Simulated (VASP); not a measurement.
# C (C2/m) in VASP: notebook, part 2 of 2

VASP 6.6.1.

### Step 4. Single point, r2SCAN (atom 1 (C) moved by (+0.300, +0.000) A along [1 1 0] and z)

Input file POSCAR:

```
C
1.0
    0.0000000000      2.1270000000      3.3480000000
    1.2280000000      0.0000000000      3.3480000000
    1.2280000000      2.1270000000      0.0000000000
C
2
Direct
    0.1301635085      0.8698364915      0.3029094648
    0.8333300000      0.1666700000      0.8333300000
```

Input file INCAR.step1:

```
PREC = Accurate ; ENCUT = 520
ISMEAR = 0 ; SIGMA = 0.05
LREAL = False ; LASPH = True
NELM = 60 ; NBANDS = 11
GGA = PE ; ALGO = Normal
EDIFF = 1E-4 ; LWAVE = True
LCHARG = False
```

Input file INCAR.step2:

```
PREC = Accurate ; ENCUT = 520
EDIFF = 1E-7 ; ISMEAR = 0
SIGMA = 0.05 ; LREAL = False
LASPH = True ; NELM = 60
ALGO = Normal ; ISIF = 2
LWAVE = False ; LCHARG = True
METAGGA = R2SCAN ; LMIXTAU = True
LELF = True ; LVHAR = True
NBANDS = 11 ; ISTART = 1
```

Input file KPOINTS:

```
Automatic mesh
0
Gamma
  14 14 14
```

Potentials or basis: VASP PAW PBE potentials, release 64 (C).

Command:

```console
cat potpaw_PBE.64/C/POTCAR > POTCAR
cp INCAR.step1 INCAR
mpirun -np 1 vasp_std > vasp.out
cp INCAR.step2 INCAR
mpirun -np 1 vasp_std > vasp.out
```

OUTCAR:

```text
PREC = Accurate
   ENCUT = 520
   EDIFF = 1E-7
   ISMEAR = 0
   LREAL = False
   LASPH = True
   NELM = 60
   ISIF = 2
   METAGGA = R2SCAN
   ISTART = 1

 ion  position               nearest neighbor table
   1  0.130  0.870  0.303-   2 1.13   2 1.52   2 1.64
   2  0.833  0.167  0.833-   1 1.13   1 1.52   1 1.64

  LATTYP: Found a face centered orthorhombic cell.
 ALAT       =     2.4560000000
 B/A-ratio  =     1.7320846906
 C/A-ratio  =     2.7263843648

  Lattice vectors:

[... 523 lines left out ...]

 [... further k-points ...]

------------------------ aborting loop because EDIFF is reached ----------------------------------------

  FORCE on cell =-STRESS in cart. coord.  units (eV):
  Direction    XX          YY          ZZ          XY          YZ          ZX
  --------------------------------------------------------------------------------------
  -------------------------------------------------------------------------------------
  Total       13.7396422      3.9290976      0.1467326      6.4165358      0.0000000      0.0000000
  in kB     1258.6492010    359.9333605     13.4417513    587.8004309      0.0000000      0.0000000
  external PRESSURE =     544.0081043 kB  Pullay stress =       0.0000000 kB

 VOLUME and BASIS-vectors are now :
 -----------------------------------------------------------------------------
  energy-cutoff  :      520.00
  volume of cell :       17.49
      direct lattice vectors                 reciprocal lattice vectors
     0.000000000  2.127000000  3.348000000    -0.407166124  0.235072873  0.149342891
     1.228000000  0.000000000  3.348000000     0.407166124 -0.235072873  0.149342891
     1.228000000  2.127000000  0.000000000     0.407166124  0.235072873 -0.149342891

 POSITION                                       TOTAL-FORCE (eV/Angst)
 -----------------------------------------------------------------------------------
      1.44013      0.92115      3.34800       -20.847040    -12.377148      0.000000
      1.22800      3.54499      3.34800        20.847040     12.377148      0.000000
 -----------------------------------------------------------------------------------
    total drift:                                0.000000      0.000002      0.000011

  FREE ENERGIE OF THE ION-ELECTRON SYSTEM (eV)
  ---------------------------------------------------
  free  energy   TOTEN  =       -16.8405861583 eV

  energy  without entropy=      -16.8402068532  energy(sigma->0) =      -16.84039651
```

OUTCAR.step1:

```text
PREC = Accurate
   ENCUT = 520
   ISMEAR = 0
   LREAL = False
   LASPH = True
[... 562 lines left out ...]
      1.44013      0.92115      3.34800       -20.786602    -12.280613      0.000000
      1.22800      3.54499      3.34800        20.786602     12.280613      0.000000
 -----------------------------------------------------------------------------------
    total drift:                                0.000002      0.000003      0.000004

  FREE ENERGIE OF THE ION-ELECTRON SYSTEM (eV)
  ---------------------------------------------------
  free  energy   TOTEN  =       -15.4089409900 eV

  energy  without entropy=      -15.4085519955  energy(sigma->0) =      -15.40874649
```

OSZICAR.step1:

```text
N       E                     dE             d eps       ncg     rms          rms(c)
DAV:   1     0.493047210447E+01    0.49305E+01   -0.42866E+03 16742   0.654E+02
DAV:   2    -0.170767029621E+02   -0.22007E+02   -0.21348E+02 21352   0.129E+02
DAV:   3    -0.175900776104E+02   -0.51337E+00   -0.51230E+00 19902   0.163E+01
DAV:   4    -0.175921077538E+02   -0.20301E-02   -0.20300E-02 18636   0.128E+00
DAV:   5    -0.175921186565E+02   -0.10903E-04   -0.10903E-04 20389   0.842E-02    0.842E+00
DAV:   6    -0.158462331706E+02    0.17459E+01   -0.17848E+00 17790   0.879E+00    0.455E+00
DAV:   7    -0.154043746299E+02    0.44186E+00   -0.14603E+00 18889   0.802E+00    0.158E+00
DAV:   8    -0.154094550941E+02   -0.50805E-02   -0.37953E-02 17982   0.142E+00    0.210E-01
DAV:   9    -0.154088061197E+02    0.64897E-03   -0.25013E-03 19276   0.361E-01    0.763E-02
DAV:  10    -0.154089321156E+02   -0.12600E-03   -0.24746E-04 18091   0.109E-01    0.177E-02
DAV:  11    -0.154089409900E+02   -0.88743E-05   -0.12906E-05 10052   0.278E-02
   1 F= -.15408941E+02 E0= -.15408746E+02  d E =-.388995E-03
```

Run time: 9.2 min. Hardware: 1 thread of Intel Xeon Platinum 8559C (Emerald Rapids), shared host; peak memory 0.23 GiB.

What came out:

* Free energy: -16.8406 eV
* Pressure: 54.4 GPa
* Largest force: 24.244 eV/Å
* Band gap on the k mesh: zero (bands 4 and 5 overlap by 2.08 eV)

Forces in eV/Å, atoms in the order of the input:
```
C   -20.847 -12.377   0.000
C    20.847  12.377   0.000
```

Levels at points of the mesh, in eV from the Fermi level:
```
           k point  band 2  band 3  band 4  band 5  band 6  band 7
(0.00, 0.00, 0.00)   -7.88   -7.59    1.51    2.44    4.06   10.59
(0.50, 0.00, 0.00)  -13.75   -6.35   -4.21    2.57    3.76   12.82
(0.50, 0.50, 0.50)  -14.39   -5.98   -2.26   -0.55    7.99   12.24
(0.50, 0.50, 0.00)   -9.80   -7.56    1.53    2.46   10.06   10.48
(0.50, 0.00, 0.50)  -13.09   -8.18   -4.14    5.16    5.32   11.08
(0.00, 0.50, 0.50)  -12.88   -8.17   -5.39    2.97    4.87   13.85
```

Caveat: the cell differs from its parent crystal (atom 1 (C) moved by (+0.300, +0.000) A along [1 1 0] and z); the stress differs along the axes, from 1 to 126 GPa; the PAW data sets were made with another functional, which shifts forces and pressure a little.

### Step 5. The runs side by side

```csv
cell,gap on the mesh (eV),pressure (GPa),largest force (eV/Å)
"as given, atomic positions A",none,31.8,11.36
"as given, atomic positions B",none,-3.5,5.19
"as given, atomic positions C",none,54.4,24.24
```

Alike in all rows: task single point; level r2SCAN; potentials or basis VASP PAW PBE potentials, release 64 (C); no spin polarisation; k mesh 14 × 14 × 14; cutoff (eV) 520; smearing gaussian 0.05 eV.

Caveats: the PAW data sets were made with another functional, which shifts forces and pressure a little; the stress differs along the axes, from 1 to 77 GPa (at least some runs); the stress differs along the axes, from -13 to 2 GPa (at least some runs); the stress differs along the axes, from 1 to 126 GPa (at least some runs).

Absolute energies hang on the potentials; compare differences alone.
